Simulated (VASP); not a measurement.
# Al5Co3Ru2 in VASP: notebook

Al5Co3Ru2 is run at these levels: PBE; tasks: single point.

Everything below comes from runs of VASP 6.6.1. Logs are shortened: lines on timing, memory, paths and dates and some standing lists are left out, and cuts for length are marked.

### 1 The cell of the first run

It takes space group P4/mmm (No. 123, tetragonal). Conventional cell: a = 2.924 Å, b = 2.924 Å, c = 14.571 Å, α = 90.00°, β = 90.00°, γ = 90.00°. Al (site symmetry 4mm) has 4 Co at 2.51 Å and 4 Ru at 2.57 Å and 6 Al at 2.84 to 3.03 Å within 3.3 Å. Within 3.3 Å of Al (site symmetry 4mm) lie 4 Co at 2.52 Å and 4 Ru at 2.56 Å and 6 Al at 2.83 to 3.03 Å. Within 3.3 Å of Al (site symmetry 4/mmm) lie 8 Co at 2.49 Å and 6 Al at 2.83 to 2.92 Å. Within 3.3 Å of Co (site symmetry 4mm) lie 8 Al at 2.49 to 2.52 Å and 5 Co at 2.78 to 2.92 Å and 1 Ru at 2.95 Å. Within 3.3 Å of Co (site symmetry 4/mmm) lie 8 Al at 2.51 Å and 4 Co at 2.92 Å and 2 Ru at 2.94 Å. Within 3.4 Å of Ru (site symmetry 4mm) lie 8 Al at 2.56 to 2.57 Å and 4 Ru at 2.92 Å and 2 Co at 2.94 to 2.95 Å.

### 2 Single point, PBE

INCAR reads:

```
SYSTEM = Al5Co3Ru2
PREC = Accurate
ENCUT = 600
EDIFF = 1E-6
ISMEAR = 0
SIGMA = 0.2
LREAL = .FALSE.
LASPH = .TRUE.
NELM = 120
ALGO = Normal
ISIF = 2
LWAVE = .FALSE.
LCHARG = .TRUE.
GGA = PE
LELF = .TRUE.
LVHAR = .TRUE.
NBANDS = 46
GGA_COMPAT = .FALSE.
```

KPOINTS reads:

```
Automatic mesh
0
G
  8 8 2
  0 0 0
```

POSCAR reads:

```
Al5Co3Ru2
1.0
    2.9235084429      0.0000000000      0.0000000000
    0.0000000000      2.9235084429      0.0000000000
    0.0000000000      0.0000000000     14.5707945441
Al Co Ru
5 3 2
Direct
    0.0000000000      0.0000000000      0.5975487091
    0.0000000000      0.0000000000      0.8054788404
    0.0000000000      0.0000000000      0.0000000000
    0.0000000000      1.0000000000      0.1945211596
    1.0000000000      0.0000000000      0.4024512909
    0.5000000000      0.5000000000      0.9044555946
    0.5000000000      0.5000000000      0.0955444054
    0.5000000000      0.5000000000      0.5000000000
    0.5000000000      0.5000000000      0.7018957919
    0.5000000000      0.5000000000      0.2981042081
```

Potentials or basis: VASP PAW PBE potentials, release 64 (Al, Co, Ru_pv).

The run is started by

```sh
cat potpaw_PBE.64/Al/POTCAR potpaw_PBE.64/Co/POTCAR potpaw_PBE.64/Ru_pv/POTCAR > POTCAR
mpirun -np 1 vasp_std > vasp.out
```

OUTCAR:

```text
SYSTEM = Al5Co3Ru2
   PREC = Accurate
   ENCUT = 600
   EDIFF = 1E-6
   ISMEAR = 0
   LREAL = .FALSE.
   LASPH = .TRUE.
   NELM = 120
   ISIF = 2
   GGA = PE

 ion  position               nearest neighbor table
   1  0.000  0.000  0.598-   8 2.51   8 2.51   8 2.51   8 2.51   9 2.57   9 2.57   9 2.57   9 2.57
                             5 2.84   2 3.03
   2  0.000  0.000  0.805-   6 2.52   6 2.52   6 2.52   6 2.52   9 2.56   9 2.56   9 2.56   9 2.56
                             3 2.83   1 3.03
   3  0.000  0.000  0.000-   6 2.49   7 2.49   6 2.49   7 2.49   6 2.49   7 2.49   6 2.49   7 2.49
                             2 2.83   4 2.83
   4  0.000  0.000  0.195-   7 2.52   7 2.52   7 2.52   7 2.52  10 2.56  10 2.56  10 2.56  10 2.56
                             3 2.83   5 3.03
   5  0.000  0.000  0.402-   8 2.51   8 2.51   8 2.51   8 2.51  10 2.57  10 2.57  10 2.57  10 2.57
                             1 2.84   4 3.03
   6  0.500  0.500  0.904-   3 2.49   3 2.49   3 2.49   3 2.49   2 2.52   2 2.52   2 2.52   2 2.52
                             7 2.78   9 2.95
   7  0.500  0.500  0.096-   3 2.49   3 2.49   3 2.49   3 2.49   4 2.52   4 2.52   4 2.52   4 2.52
                             6 2.78  10 2.95
   8  0.500  0.500  0.500-   1 2.51   5 2.51   1 2.51   5 2.51   1 2.51   5 2.51   1 2.51   5 2.51
                             9 2.94  10 2.94
   9  0.500  0.500  0.702-   2 2.56   2 2.56   2 2.56   2 2.56   1 2.57   1 2.57   1 2.57   1 2.57
                             8 2.94   6 2.95
  10  0.500  0.500  0.298-   4 2.56   4 2.56   4 2.56   4 2.56   5 2.57   5 2.57   5 2.57   5 2.57
                             8 2.94   7 2.95

  LATTYP: Found a simple tetragonal cell.
 ALAT       =     2.9235084429
 C/A-ratio  =     4.9840097365

  Lattice vectors:

 A1 = (   2.9235084429,   0.0000000000,   0.0000000000)
 A2 = (   0.0000000000,   2.9235084429,   0.0000000000)
 A3 = (   0.0000000000,   0.0000000000,  14.5707945441)

Analysis of symmetry for initial positions (statically):
=====================================================================
 Subroutine PRICEL returns:
 Original cell was already a primitive cell.

 Routine SETGRP: Setting up the symmetry group for a
 simple tetragonal supercell.

 Subroutine GETGRP returns: Found 16 space group operations
 (whereof 16 operations were pure point group operations)
 out of a pool of 16 trial point group operations.

The static configuration has the point symmetry D_4h.

Analysis of symmetry for dynamics (positions and initial velocities):
=====================================================================
 Subroutine PRICEL returns:
 Original cell was already a primitive cell.

 Routine SETGRP: Setting up the symmetry group for a
 simple tetragonal supercell.

 Subroutine GETGRP returns: Found 16 space group operations
 (whereof 16 operations were pure point group operations)
 out of a pool of 16 trial point group operations.

The dynamic configuration has the point symmetry D_4h.

 Subroutine INISYM returns: Found 16 space group operations
 (whereof 16 operations are pure point group operations),
 and found     1 'primitive' translations

----------------------------------------------------------------------------------------

                                     Primitive cell

  volume of cell :     124.5351

  direct lattice vectors                    reciprocal lattice vectors
     2.923508443  0.000000000  0.000000000     0.342054767  0.000000000  0.000000000
     0.000000000  2.923508443  0.000000000     0.000000000  0.342054767  0.000000000
     0.000000000  0.000000000 14.570794544     0.000000000  0.000000000  0.068630437

  length of vectors
     2.923508443  2.923508443 14.570794544     0.342054767  0.342054767  0.068630437

  position of ions in fractional coordinates (direct lattice)
     0.000000000  0.000000000  0.597548709
     0.000000000  0.000000000  0.805478840
     0.000000000  0.000000000  0.000000000
     0.000000000  0.000000000  0.194521160
     0.000000000  0.000000000  0.402451291
     0.500000000  0.500000000  0.904455595
     0.500000000  0.500000000  0.095544405
     0.500000000  0.500000000  0.500000000
     0.500000000  0.500000000  0.701895792
     0.500000000  0.500000000  0.298104208

  ion indices of the primitive-cell ions
   primitive index   ion index
                 1           1
                 2           2
                 3           3
                 4           4
                 5           5
                 6           6
                 7           7
                 8           8
                 9           9
                10          10

----------------------------------------------------------------------------------------

 KPOINTS: Automatic mesh

Automatic generation of k-mesh.
 Grid dimensions read from file:
 generate k-points for:    8    8    2

 Generating k-lattice:

  Cartesian coordinates                     Fractional coordinates (reciprocal lattice)
     0.042756846  0.000000000  0.000000000     0.125000000  0.000000000  0.000000000
     0.000000000  0.042756846  0.000000000     0.000000000  0.125000000  0.000000000
     0.000000000  0.000000000  0.034315219     0.000000000  0.000000000  0.500000000

  Length of vectors
     0.042756846  0.042756846  0.034315219

  Shift w.r.t. Gamma in fractional coordinates (k-lattice)
     0.000000000  0.000000000  0.000000000

 Subroutine IBZKPT returns following result:
 ===========================================

 Found     30 irreducible k-points:

 Following reciprocal coordinates:
            Coordinates               Weight
  0.000000  0.000000  0.000000      1.000000
  0.125000  0.000000  0.000000      4.000000
  0.250000  0.000000  0.000000      4.000000
  0.375000  0.000000  0.000000      4.000000
  0.500000  0.000000  0.000000      2.000000
  0.125000  0.125000  0.000000      4.000000
[... 16 lines left out ...]
  0.375000  0.125000  0.500000      8.000000
  0.500000  0.125000  0.500000      4.000000
 [... further k-points ...]
   k-points           NKPTS =     30   k-points in BZ     NKDIM =     30   number of bands    NBANDS=     46
   number of dos      NEDOS =    301   number of ions     NIONS =     10
   total plane-waves  NPLWV =  69120
   dimension x,y,z NGX =    24 NGY =   24 NGZ =  120
   dimension x,y,z NGXF=    48 NGYF=   48 NGZF=  240
   ions per type =               5   3   2
   NGX,Y,Z   is equivalent  to a cutoff of  13.65, 13.65, 13.69 a.u.
   NGXF,Y,Z  is equivalent  to a cutoff of  27.30, 27.30, 27.38 a.u.
 SYSTEM =  Al5Co3Ru2
   PREC   = accura    normal or accurate (medium, high low for compatibility)
   ISTART =      0    job   : 0-new  1-cont  2-samecut
   ICHARG =      2    charge: 1-file 2-atom 10-const
   ISPIN  =      1    spin polarized calculation?
   LNONCOLLINEAR =      F non collinear calculations
   LSORBIT =      F    spin-orbit coupling
   LASPH  =      T    aspherical Exc in radial PAW
   ENCUT  =  600.0 eV  44.10 Ry    6.64 a.u.   5.84  5.84 29.10*2*pi/ulx,y,z
   NELM   =    120;   NELMIN=  2; NELMDL= -5     # of ELM steps
   EDIFF  = 0.1E-05   stopping-criterion for ELM
   LREAL  =      F    real-space projection
   EDIFFG = 0.1E-04   stopping-criterion for IOM
   NSW    =      0    number of steps for IOM
   IBRION =     -1    ionic relax: 0-MD 1-quasi-New 2-CG
   NFREE  =      0    steps in history (QN), initial steepest desc. (CG)
   ISIF   =      2    stress and relaxation
   ISYM   =      2    0-nonsym 1-usesym 2-fastsym
   POTIM  = 0.5000    time-step for ionic-motion
   TEBEG  =    0.0;   TEEND  =   0.0 temperature during run
   PSTRESS=    0.0 pullay stress
   NELECT =      70.0000    total number of electrons
   NUPDOWN=      -1.0000    fix difference up-down
   EMIN   =  10.00;   EMAX   =-10.00  energy-range for DOS
   EFERMI =   0.00;   METHOD = LEGACY
   ISMEAR =     0;   SIGMA  =   0.20  broadening in eV -4-tet -1-fermi 0-gaus
   EFERMI_NEDOS =   21; number of points for ismear=-14 and -15
   IALGO  =     38    algorithm
   IMIX   =      4    mixing-type and parameters
     AMIX     =   0.40;   BMIX     =  1.00
     AMIX_MAG =   1.60;   BMIX_MAG =  1.00
  volume/ion in A,a.u.               =      12.45        84.04
  Fermi-wavevector in a.u.,A,eV,Ry     =   1.351067  2.553146 24.835828  1.825382
  Thomas-Fermi vector in A             =   2.478519
   LORBIT       =      0    0 simple, 1 ext, 2 COOP (PROOUT), +10 PAW based schemes
   GGA     = PE    functional components
   LHFCALC =     F    Hartree Fock is set to
   AEXX    =    0.0000 exact exchange contribution
   IVDW    =     0    specifies the selected vdW correction
   LEPSILON=     F    determine dielectric tensor
   LRPA    =     F    only Hartree local field effects (RPA)
 non-spin polarized calculation
 Gauss-broadening in eV      SIGMA  =   0.20
  energy-cutoff  :      600.00
  volume of cell :      124.54
 maximum number of plane-waves:      4232
 NGX is ok and might be reduce to    24
   NGX = 11   NGY = 11   NGZ = 59

 number of electron      70.0000027 magnetization

 Free energy of the ion-electron system (eV)
  ---------------------------------------------------
  ext. energy  EPLUGINS =         0.00000000
  ---------------------------------------------------
  free energy    TOTEN  =       -64.42582953 eV

  energy without entropy =      -64.31260206  energy(sigma->0) =      -64.36921579

 E-fermi :  10.3363     XC(G=0): -12.3302

 val. band max:       10.3220649567   @ k =   0.5000   0.0000   0.0000
 cond. band min:      10.3451122186   @ k =   0.5000   0.5000   0.0000
 fundamental gap:      0.0230472619
 Fermi energy:        10.3363269182

 k-point     1 :       0.0000    0.0000    0.0000
  band No.  band energies     occupation
      1     -31.5137      2.00000
      2     -31.5135      2.00000
      3     -31.3771      2.00000
      4     -31.3771      2.00000
      5     -31.3771      2.00000
      6     -31.3771      2.00000
[... 38 lines left out ...]
     45      17.2828      0.00000
     46      17.6139      0.00000
[... 1086 lines left out ...]
      6     -31.3914      2.00000
[... 38 lines left out ...]
     45      15.9041      0.00000
     46      16.6871      0.00000

 [... further k-points ...]

------------------------ aborting loop because EDIFF is reached ----------------------------------------

  FORCE on cell =-STRESS in cart. coord.  units (eV):
  Direction    XX          YY          ZZ          XY          YZ          ZX
  --------------------------------------------------------------------------------------
  -------------------------------------------------------------------------------------
  Total        0.2949146      0.2949146      0.0135458      0.0000000      0.0000000     -0.0000000
  in kB        3.7941531      3.7941531      0.1742697      0.0000000      0.0000000     -0.0000000
  external PRESSURE =       2.5875253 kB  Pullay stress =       0.0000000 kB

 VOLUME and BASIS-vectors are now :
 -----------------------------------------------------------------------------
  energy-cutoff  :      600.00
  volume of cell :      124.54
      direct lattice vectors                 reciprocal lattice vectors
     2.923508443  0.000000000  0.000000000     0.342054767  0.000000000  0.000000000
     0.000000000  2.923508443  0.000000000     0.000000000  0.342054767  0.000000000
     0.000000000  0.000000000 14.570794544     0.000000000  0.000000000  0.068630437

 POSITION                                       TOTAL-FORCE (eV/Angst)
 -----------------------------------------------------------------------------------
      0.00000      0.00000      8.70676        -0.000000     -0.000000      0.030621
      0.00000      0.00000     11.73647        -0.000000     -0.000000     -0.038730
      0.00000      0.00000      0.00000        -0.000000     -0.000000      0.000000
      0.00000      0.00000      2.83433        -0.000000     -0.000000      0.038730
      0.00000      0.00000      5.86404        -0.000000     -0.000000     -0.030621
      1.46175      1.46175     13.17864        -0.000000     -0.000000      0.031209
      1.46175      1.46175      1.39216         0.000000      0.000000     -0.031209
      1.46175      1.46175      7.28540        -0.000000     -0.000000      0.000000
      1.46175      1.46175     10.22718        -0.000000      0.000000     -0.009190
      1.46175      1.46175      4.34362        -0.000000     -0.000000      0.009190
 -----------------------------------------------------------------------------------
    total drift:                                0.000000     -0.000000      0.000000

  FREE ENERGIE OF THE ION-ELECTRON SYSTEM (eV)
  ---------------------------------------------------
  free  energy   TOTEN  =       -64.4258295322 eV

  energy  without entropy=      -64.3126020558  energy(sigma->0) =      -64.36921579
```

It took 6.1 min on 1 thread of Oxide Virtual Turin-like, shared host; peak memory 0.33 GiB.

Results:

| Item | Value |
| --- | --- |
| Free energy | -64.4258 eV |
| Pressure | 0.3 GPa |
| Largest force | 0.039 eV/Å |
| Band gap on the k mesh | zero (bands 35 and 36 overlap by 1.78 eV) |

Forces in eV/Å, atoms in the order of the input:
```
Al   0.000  0.000  0.031
Al   0.000  0.000 -0.039
Al   0.000  0.000  0.000
Al   0.000  0.000  0.039
Al   0.000  0.000 -0.031
Co   0.000  0.000  0.031
Co   0.000  0.000 -0.031
Co   0.000  0.000  0.000
Ru   0.000  0.000 -0.009
Ru   0.000  0.000  0.009
```

Levels at points of the mesh, in eV from the Fermi level:
| k point | band 33 | band 34 | band 35 | band 36 | band 37 | band 38 | band 39 | band 40 |
| --- | --- | --- | --- | --- | --- | --- | --- | --- |
| (0.00, 0.00, 0.00) | -0.25 | -0.25 | 0.49 | 0.50 | 0.92 | 1.21 | 2.66 | 3.82 |
| (0.50, 0.00, 0.00) | -1.04 | -0.69 | -0.27 | -0.01 | 0.15 | 0.23 | 0.29 | 1.99 |
| (0.50, 0.50, 0.00) | 0.22 | 0.50 | 0.50 | 1.86 | 1.86 | 2.39 | 2.62 | 2.62 |
| (0.00, 0.00, 0.50) | -0.34 | -0.34 | 0.49 | 0.50 | 0.91 | 1.37 | 2.11 | 4.87 |
| (0.50, 0.00, 0.50) | -0.94 | -0.80 | -0.19 | -0.06 | 0.12 | 0.25 | 0.29 | 1.82 |
| (0.50, 0.50, 0.50) | 0.43 | 1.30 | 1.30 | 1.77 | 1.77 | 1.86 | 1.86 | 2.39 |

Caveat: the run has no spin polarisation. Spin polarisation is off, so any magnetic state and its effect on volume and gap are missing.

### 3 Single point, PBE, collinear spin, ferromagnetic start

INCAR reads:

```
SYSTEM = Al5Co3Ru2
  ALGO = Normal
  EDIFF = 1E-6
  ENCUT = 600
  GGA = PE
  GGA_COMPAT = .FALSE.
  ISIF = 2
  ISMEAR = 0
  ISPIN = 2
  LASPH = .TRUE.
  LCHARG = .FALSE.
  LMAXMIX = 4
  LORBIT = 11
  LREAL = .FALSE.
  LWAVE = .FALSE.
  MAGMOM = 0 0 0 0 0 3 3 3 0 0
  NBANDS = 50
  NELM = 200
  PREC = Accurate
  SIGMA = 0.1
```

KPOINTS reads:

```
k-points
0
G
  6 6 1
  0 0 0
```

POSCAR reads:

```
Al5Co3Ru2
1.0
    2.9157931157      0.0000000000      0.0000000000
    0.0000000000      2.9157931157      0.0000000000
    0.0000000000      0.0000000000     14.6706964393
Al Co Ru
5 3 2
Direct
    0.0000000000      0.0000000000      0.5973321741
    0.0000000000      0.0000000000      0.8051157904
    0.0000000000      0.0000000000      0.0000000000
    0.0000000000      0.0000000000      0.1948842096
    0.0000000000      0.0000000000      0.4026678259
    0.5000000000      0.5000000000      0.9046551694
    0.5000000000      0.5000000000      0.0953448306
    0.5000000000      0.5000000000      0.5000000000
    0.5000000000      0.5000000000      0.7015379585
    0.5000000000      0.5000000000      0.2984620415
```

Potentials or basis: VASP PAW PBE potentials, release 64 (Al, Co, Ru_pv).

The run is started by

```sh
cat potpaw_PBE.64/Al/POTCAR potpaw_PBE.64/Co/POTCAR potpaw_PBE.64/Ru_pv/POTCAR > POTCAR
mpirun -np 1 vasp_std > vasp.out
```

It took 7 min on 1 thread of Oxide Virtual Turin-like, shared host; peak memory 0.33 GiB.

Results (log left out):

| Item | Value |
| --- | --- |
| Free energy | -64.3045 eV |
| Pressure | 0.0 GPa |
| Largest force | 0.026 eV/Å |
| Net moment | 0.28 μB per cell |
| Site moments | Al -0.00; Co +0.01, +0.07 (each value once); Ru +0.10 μB |
| Valence electrons inside the program's atomic spheres | Al 0.81; Co 8.36; Ru 12.86 |

Forces on the atoms (eV/Å):
```
Al   0.000  0.000 -0.015
Al   0.000  0.000  0.026
Al   0.000  0.000  0.000
Al   0.000  0.000 -0.026
Al   0.000  0.000  0.015
Co   0.000  0.000 -0.025
Co   0.000  0.000  0.025
Co   0.000  0.000  0.000
Ru   0.000  0.000 -0.006
Ru   0.000  0.000  0.006
```

Levels at points of the mesh, in eV from the Fermi level:
Spin up:
```csv
k point,band 34,band 35,band 36,band 37,band 38,band 39
"(0.00, 0.00, 0.00)",-0.26,0.45,0.46,0.88,1.15,2.53
"(0.50, 0.00, 0.00)",-0.66,-0.25,-0.01,0.18,0.23,0.29
"(0.50, 0.50, 0.00)",0.51,0.51,1.89,1.89,2.47,2.62
```
Spin down:
```
           k point  band 32  band 33  band 34  band 35  band 36  band 37
(0.00, 0.00, 0.00)    -0.50    -0.21    -0.21     0.61     0.62     0.90
(0.50, 0.00, 0.00)    -1.10    -0.97    -0.64    -0.20     0.04     0.19
(0.50, 0.50, 0.00)     0.23     0.23     0.53     0.53     1.93     1.93
```

Caveat: the k points lie up to 0.43 Å⁻¹ apart.

(Continued in part 2 of 2.)

The gap in the log of VASP goes by the Fermi energy; the results here count the filled bands.